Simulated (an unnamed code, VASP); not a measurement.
# MgO in VASP and in the unnamed code

The input INCAR:

```
SYSTEM = MgO
PREC     = Accurate       ! precision mode
ENCUT    = 840            ! plane-wave cutoff, eV
EDIFF    = 1E-6           ! SCF threshold, eV
ISMEAR   = 0              ! smearing method
SIGMA    = 0.02           ! smearing width, eV
LREAL    = .False.        ! projectors in reciprocal space
LASPH    = .True.         ! aspherical terms in the spheres
NELM     = 120            ! most SCF steps
ALGO     = Normal         ! electronic algorithm
ISIF     = 2              ! what is computed and relaxed
LWAVE    = .False.        ! write WAVECAR
LCHARG   = .True.         ! write CHGCAR
GGA      = PE             ! functional
LELF     = .True.         ! ELF
LVHAR    = .True.       
NBANDS   = 15             ! bands
GGA_COMPAT= .False.
```

Contents of KPOINTS:

```
regular mesh
0
Gamma
  12 12 12
  0 0 0
```

File POSCAR:

```
MgO
1.0
    0.0000000000      2.1085000000      2.1085000000
    2.1085000000      0.0000000000      2.1085000000
    2.1085000000      2.1085000000      0.0000000000
Mg O
1 1
Direct
    0.0000000000      0.0000000000      0.0000000000
    0.5000000000      0.5000000000      0.5000000000
```

Input for the unnamed code:

```yaml
crystal:
  lattice:
    - [0.0, 2.1085, 2.1085]
    - [2.1085, 0.0, 2.1085]
    - [2.1085, 2.1085, 0.0]
  atoms:
    - { symbol: Mg, position: [0.0, 0.0, 0.0] }
    - { symbol: O, position: [0.5, 0.5, 0.5] }
basis:
  ecutwfc: 420
kpoints:
  mp_grid: { grid: [12, 12, 12] }
hamiltonian:
  xc: pbe
scf:
  occupations: { method: gaussian, width: 0.02 }
output:
  forces: true
  stress: true
  eigenvalues: true
```

Alike in both runs: task single point; functional PBE; k mesh 12 × 12 × 12; occupations gaussian, width 0.02 eV; no spin polarisation.

```csv
,VASP,unnamed code
version,VASP 6.6.1,unnamed code
potentials or method,"VASP PAW PBE potentials, release 64 (Mg_sv, O)","scalar-relativistic, plane waves, PAW"
plane-wave cutoff (eV),840,420
valence electrons in the cell,16,16
```

```csv
,VASP,unnamed code,unnamed code less VASP
gap on the k mesh at the Fermi level (eV),4.71,4.71,+0.003
least direct gap on the mesh (eV),4.71,4.71,+0.003
pressure (GPa),4.2,4.1,-0.09
```

How long it took:

- unnamed code: 3.9 s of wall time on 1 thread of an Intel Xeon at 2.3 GHz, started by `dft run input.yaml --threads 1 --pin off --max-ram 3072MiB --backend cpu --events-out ev --progress --plain --runs-dir out`.

Each run was timed once on a host shared with other jobs, which can slow it. A run may also have computed things that aren't shown. The unnamed code was a development build. These times show the scale of the cost.
